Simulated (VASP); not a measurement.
# MoRu2 (P-62m) in VASP: single point with r2SCAN

Aim: the single point of MoRu2 with r2SCAN.

Everything below comes from runs of VASP 6.6.1. Logs are shortened: lines on timing, memory, paths and dates and some standing lists are left out, and cuts for length are marked.

### 1 The cell of the first run

The structure is hexagonal, space group P-62m (No. 189). The conventional cell has a = 4.781 Å, b = 4.781 Å, c = 4.374 Å, α = 90.00°, β = 90.00°, γ = 120.00°. Within 3.6 Å of Mo (site symmetry -6) lie 9 Ru at 2.71 to 2.76 Å and 3 Mo at 2.76 Å. Within 3.6 Å of Ru (site symmetry -62m) lie 6 Ru at 2.70 Å and 6 Mo at 2.76 Å. Ru (site symmetry m2m) has 8 Ru at 2.70 to 2.77 Å and 4 Mo at 2.71 Å within 3.6 Å.

### 2 Single point, r2SCAN

The input, POSCAR:

```
MoRu2
1.0
    4.7810990046      0.0000000000      0.0000000000
   -2.3905495023      4.1405531960      0.0000000000
    0.0000000000      0.0000000000      4.3736522000
Mo Ru
2 4
Direct
    0.6666666667      0.3333333333      0.0000000000
    0.3333333333      0.6666666667      0.0000000000
    0.0000000000      0.0000000000      0.0000000000
    0.0000000000      0.3308135000      0.5000000000
    0.6691865000      0.6691865000      0.5000000000
    0.3308135000      0.0000000000      0.5000000000
```

The input, INCAR.step1:

```
SYSTEM = MoRu2
PREC = Accurate
ENCUT = 550
ISMEAR = 0
SIGMA = 0.1
LREAL = .False.
LASPH = .True.
NELM = 120
NBANDS = 51
GGA = PE
ALGO = Normal
EDIFF = 1E-5
LWAVE = .True.
LCHARG = .False.
GGA_COMPAT = .False.
```

The input, INCAR.step2:

```
SYSTEM = MoRu2
PREC = Accurate
ENCUT = 550
EDIFF = 1E-6
ISMEAR = 0
SIGMA = 0.1
LREAL = .False.
LASPH = .True.
NELM = 120
ALGO = Normal
ISIF = 2
LWAVE = .False.
LCHARG = .False.
METAGGA = R2SCAN
LMIXTAU = .True.
NBANDS = 51
ISTART = 1
GGA_COMPAT = .False.
```

The input, KPOINTS:

```
regular mesh
0
Gamma
  12 12 8
  0 0 0
```

Potentials or basis: VASP PAW PBE potentials, release 64 (Mo_sv, Ru_pv).

On the command line:

```
$ cat potpaw_PBE.64/Mo_sv/POTCAR potpaw_PBE.64/Ru_pv/POTCAR > POTCAR
$ cp INCAR.step1 INCAR
$ mpirun -np 1 vasp_std > vasp.out
$ cp INCAR.step2 INCAR
$ mpirun -np 1 vasp_std > vasp.out
```

OUTCAR:

```text
SYSTEM = MoRu2
   PREC = Accurate
   ENCUT = 550
   EDIFF = 1E-6
   ISMEAR = 0
   LREAL = .False.
   LASPH = .True.
   NELM = 120
   ISIF = 2
   METAGGA = R2SCAN
   ISTART = 1

 ion  position               nearest neighbor table
   1  0.667  0.333  0.000-   4 2.71   4 2.71   6 2.71   6 2.71   5 2.71   5 2.71   2 2.76   3 2.76
                             2 2.76   3 2.76   3 2.76   2 2.76
   2  0.333  0.667  0.000-   6 2.71   6 2.71   4 2.71   4 2.71   5 2.71   5 2.71   3 2.76   1 2.76
                             1 2.76   3 2.76   3 2.76   1 2.76
   3  0.000  0.000  0.000-   6 2.70   6 2.70   4 2.70   4 2.70   5 2.70   5 2.70   1 2.76   2 2.76
                             1 2.76   2 2.76   1 2.76   2 2.76
   4  0.000  0.331  0.500-   3 2.70   3 2.70   1 2.71   1 2.71   2 2.71   2 2.71   6 2.74   5 2.74
                             6 2.77   5 2.77   5 2.77   6 2.77
   5  0.669  0.669  0.500-   3 2.70   3 2.70   2 2.71   2 2.71   1 2.71   1 2.71   6 2.74   4 2.74
                             6 2.77   4 2.77   4 2.77   6 2.77
   6  0.331  0.000  0.500-   3 2.70   3 2.70   2 2.71   2 2.71   1 2.71   1 2.71   4 2.74   5 2.74
                             4 2.77   5 2.77   4 2.77   5 2.77

  LATTYP: Found a hexagonal cell.
 ALAT       =     4.7810990046
 C/A-ratio  =     0.9147796763

  Lattice vectors:

 A1 = (   4.7810990046,   0.0000000000,   0.0000000000)
 A2 = (  -2.3905495023,   4.1405531960,   0.0000000000)
 A3 = (   0.0000000000,   0.0000000000,   4.3736522000)

Analysis of symmetry for initial positions (statically):
=====================================================================
 Subroutine PRICEL returns:
 Original cell was already a primitive cell.

 Routine SETGRP: Setting up the symmetry group for a
 hexagonal supercell.

 Subroutine GETGRP returns: Found 12 space group operations
 (whereof 12 operations were pure point group operations)
 out of a pool of 24 trial point group operations.

The static configuration has the point symmetry D_3h.

Analysis of symmetry for dynamics (positions and initial velocities):
=====================================================================
 Subroutine PRICEL returns:
 Original cell was already a primitive cell.

 Routine SETGRP: Setting up the symmetry group for a
 hexagonal supercell.

 Subroutine GETGRP returns: Found 12 space group operations
 (whereof 12 operations were pure point group operations)
 out of a pool of 24 trial point group operations.

The dynamic configuration has the point symmetry D_3h.

 Subroutine INISYM returns: Found 12 space group operations
 (whereof 12 operations are pure point group operations),
 and found     1 'primitive' translations

----------------------------------------------------------------------------------------

                                     Primitive cell

  volume of cell :      86.5825

  direct lattice vectors                    reciprocal lattice vectors
     4.781099005  0.000000000  0.000000000     0.209156932  0.120756811  0.000000000
    -2.390549502  4.140553196  0.000000000     0.000000000  0.241513622  0.000000000
     0.000000000  0.000000000  4.373652200     0.000000000  0.000000000  0.228641866

  length of vectors
     4.781099005  4.781099005  4.373652200     0.241513622  0.241513622  0.228641866

  position of ions in fractional coordinates (direct lattice)
     0.666666667  0.333333333  0.000000000
     0.333333333  0.666666667  0.000000000
     0.000000000  0.000000000  0.000000000
     0.000000000  0.330813500  0.500000000
     0.669186500  0.669186500  0.500000000
     0.330813500  0.000000000  0.500000000

  ion indices of the primitive-cell ions
   primitive index   ion index
                 1           1
                 2           2
                 3           3
                 4           4
                 5           5
                 6           6

----------------------------------------------------------------------------------------

 KPOINTS: regular mesh

Automatic generation of k-mesh.
 Grid dimensions read from file:
 generate k-points for:   12   12    8

 Generating k-lattice:

  Cartesian coordinates                     Fractional coordinates (reciprocal lattice)
     0.017429744  0.010063068  0.000000000     0.083333333  0.000000000  0.000000000
     0.000000000  0.020126135  0.000000000     0.000000000  0.083333333  0.000000000
     0.000000000  0.000000000  0.028580233     0.000000000  0.000000000  0.125000000

  Length of vectors
     0.020126135  0.020126135  0.028580233

  Shift w.r.t. Gamma in fractional coordinates (k-lattice)
     0.000000000  0.000000000  0.000000000

 Subroutine IBZKPT returns following result:
 ===========================================

 Found     95 irreducible k-points:

 Following reciprocal coordinates:
            Coordinates               Weight
  0.000000  0.000000  0.000000      1.000000
  0.083333 -0.000000  0.000000      6.000000
  0.166667 -0.000000  0.000000      6.000000
  0.250000 -0.000000  0.000000      6.000000
  0.333333 -0.000000  0.000000      6.000000
  0.416667 -0.000000  0.000000      6.000000
[... 16 lines left out ...]
  0.250000 -0.000000  0.125000     12.000000
  0.333333 -0.000000  0.125000     12.000000
 [... further k-points ...]
   k-points           NKPTS =     95   k-points in BZ     NKDIM =     95   number of bands    NBANDS=     51
   number of dos      NEDOS =    301   number of ions     NIONS =      6
   total plane-waves  NPLWV =  57600
   dimension x,y,z NGX =    40 NGY =   40 NGZ =   36
   dimension x,y,z NGXF=    80 NGYF=   80 NGZF=   72
   ions per type =               2   4
   NGX,Y,Z   is equivalent  to a cutoff of  13.91, 13.91, 13.68 a.u.
   NGXF,Y,Z  is equivalent  to a cutoff of  27.82, 27.82, 27.37 a.u.
 SYSTEM =  MoRu2
   PREC   = accura    normal or accurate (medium, high low for compatibility)
   ISTART =      1    job   : 0-new  1-cont  2-samecut
   ICHARG =      0    charge: 1-file 2-atom 10-const
   ISPIN  =      1    spin polarized calculation?
   LNONCOLLINEAR =      F non collinear calculations
   LSORBIT =      F    spin-orbit coupling
   LASPH  =      T    aspherical Exc in radial PAW
   ENCUT  =  550.0 eV  40.42 Ry    6.36 a.u.   9.14  9.14  8.36*2*pi/ulx,y,z
   NELM   =    120;   NELMIN=  2; NELMDL=  0     # of ELM steps
   EDIFF  = 0.1E-05   stopping-criterion for ELM
   LREAL  =      F    real-space projection
   EDIFFG = 0.1E-04   stopping-criterion for IOM
   NSW    =      0    number of steps for IOM
   IBRION =     -1    ionic relax: 0-MD 1-quasi-New 2-CG
   NFREE  =      0    steps in history (QN), initial steepest desc. (CG)
   ISIF   =      2    stress and relaxation
   ISYM   =      2    0-nonsym 1-usesym 2-fastsym
   POTIM  = 0.5000    time-step for ionic-motion
   TEBEG  =    0.0;   TEEND  =   0.0 temperature during run
   PSTRESS=    0.0 pullay stress
   NELECT =      84.0000    total number of electrons
   NUPDOWN=      -1.0000    fix difference up-down
   EMIN   =  10.00;   EMAX   =-10.00  energy-range for DOS
   EFERMI =   0.00;   METHOD = LEGACY
   ISMEAR =     0;   SIGMA  =   0.10  broadening in eV -4-tet -1-fermi 0-gaus
   EFERMI_NEDOS =   21; number of points for ismear=-14 and -15
   IALGO  =     38    algorithm
   IMIX   =      4    mixing-type and parameters
     AMIX     =   0.40;   BMIX     =  1.00
     AMIX_MAG =   1.60;   BMIX_MAG =  1.00
  volume/ion in A,a.u.               =      14.43        97.38
  Fermi-wavevector in a.u.,A,eV,Ry     =   1.620657  3.062598 35.736104  2.626530
  Thomas-Fermi vector in A             =   2.714560
   LORBIT       =      0    0 simple, 1 ext, 2 COOP (PROOUT), +10 PAW based schemes
   METAGGA = R2SCAN    functional components
   LHFCALC =     F    Hartree Fock is set to
   AEXX    =    0.0000 exact exchange contribution
   IVDW    =     0    specifies the selected vdW correction
   LEPSILON=     F    determine dielectric tensor
   LRPA    =     F    only Hartree local field effects (RPA)
 non-spin polarized calculation
 Gauss-broadening in eV      SIGMA  =   0.10
  energy-cutoff  :      550.00
  volume of cell :       86.58
 maximum number of plane-waves:      2558
 NGX is ok and might be reduce to    40

 number of electron      84.0000006 magnetization

 Free energy of the ion-electron system (eV)
  ---------------------------------------------------
  ext. energy  EPLUGINS =         0.00000000
  ---------------------------------------------------
  free energy    TOTEN  =      -153.73076289 eV

  energy without entropy =     -153.69943623  energy(sigma->0) =     -153.71509956

 E-fermi :  12.1764     XC(G=0): -15.0360

 val. band max:       12.1726934252   @ k =   0.0833  -0.0000   0.3750
 cond. band min:      12.1795641432   @ k =   0.2500   0.1667   0.1250
 fundamental gap:      0.0068707179
 Fermi energy:        12.1763983141

 k-point     1 :       0.0000    0.0000    0.0000
  band No.  band energies     occupation
      1     -50.5947      2.00000
      2     -50.4309      2.00000
      3     -32.2014      2.00000
      4     -32.0330      2.00000
      5     -32.0330      2.00000
      6     -31.9850      2.00000
[... 43 lines left out ...]
     50      14.8918      0.00000
     51      15.0950      0.00000

 k-point     2 :       0.0833   -0.0000    0.0000
  band No.  band energies     occupation
      1     -50.5923      2.00000
      2     -50.4334      2.00000
      3     -32.1988      2.00000
      4     -32.0541      2.00000
      5     -32.0492      2.00000
      6     -31.9685      2.00000
[... 43 lines left out ...]
     50      14.9076      0.00000
     51      15.1244      0.00000

 k-point     3 :       0.1667   -0.0000    0.0000
  band No.  band energies     occupation
      1     -50.5853      2.00000
      2     -50.4407      2.00000
      3     -32.1913      2.00000
      4     -32.0905      2.00000
      5     -32.0647      2.00000
      6     -31.9482      2.00000
[... 1123 lines left out ...]
     50      14.9353      0.00000
     51      15.1519      0.00000

 k-point    24 :       0.3333   -0.0000    0.1250
  band No.  band energies     occupation
      1     -50.5611      2.00000
      2     -50.4660      2.00000
      3     -32.2011      2.00000
      4     -32.1184      2.00000
      5     -32.0221      2.00000
      6     -31.9523      2.00000
[... 43 lines left out ...]
     50      15.1999      0.00000
     51      15.2442      0.00000

 [... further k-points ...]

------------------------ aborting loop because EDIFF is reached ----------------------------------------

  FORCE on cell =-STRESS in cart. coord.  units (eV):
  Direction    XX          YY          ZZ          XY          YZ          ZX
  --------------------------------------------------------------------------------------
  -------------------------------------------------------------------------------------
  Total       -2.1200018     -2.1200018     -2.2385853      0.0000000      0.0000000      0.0000000
  in kB      -39.2298335    -39.2298335    -41.4241754      0.0000000      0.0000000      0.0000000
  external PRESSURE =     -39.9612808 kB  Pullay stress =       0.0000000 kB

 VOLUME and BASIS-vectors are now :
 -----------------------------------------------------------------------------
  energy-cutoff  :      550.00
  volume of cell :       86.58
      direct lattice vectors                 reciprocal lattice vectors
     4.781099005  0.000000000  0.000000000     0.209156932  0.120756811  0.000000000
    -2.390549502  4.140553196  0.000000000     0.000000000  0.241513622  0.000000000
     0.000000000  0.000000000  4.373652200     0.000000000  0.000000000  0.228641866

 POSITION                                       TOTAL-FORCE (eV/Angst)
 -----------------------------------------------------------------------------------
      2.39055      1.38018      0.00000        -0.000000     -0.000000     -0.000000
     -0.00000      2.76037      0.00000        -0.000000     -0.000000     -0.000000
      0.00000      0.00000      0.00000        -0.000000     -0.000000     -0.000000
     -0.79083      1.36975      2.18683         0.014962     -0.025915      0.000000
      1.59972      2.77080      2.18683         0.014962      0.025915     -0.000000
      1.58165      0.00000      2.18683        -0.029924     -0.000000     -0.000000
 -----------------------------------------------------------------------------------
    total drift:                               -0.000000     -0.000001      0.000000

  FREE ENERGIE OF THE ION-ELECTRON SYSTEM (eV)
  ---------------------------------------------------
  free  energy   TOTEN  =      -153.7307628861 eV

  energy  without entropy=     -153.6994362271  energy(sigma->0) =     -153.71509956
```

It took 9.8 min on 1 thread of Intel Xeon 6975P-C (Granite Rapids), shared host; peak memory 0.48 GiB.

Results:

- Free energy: -153.7308 eV
- Pressure: -4.0 GPa
- Largest force: 0.030 eV/Å
- Band gap on the k mesh: zero (bands 42 and 43 overlap by 0.85 eV)

Forces in eV/Å, atoms in the order of the input:
```
Mo   0.000  0.000  0.000
Mo   0.000  0.000  0.000
Ru   0.000  0.000  0.000
Ru   0.015 -0.026  0.000
Ru   0.015  0.026  0.000
Ru  -0.030  0.000  0.000
```

Caveat: the cell stands under tension; the PAW data sets were made with another functional, which shifts forces and pressure a little.
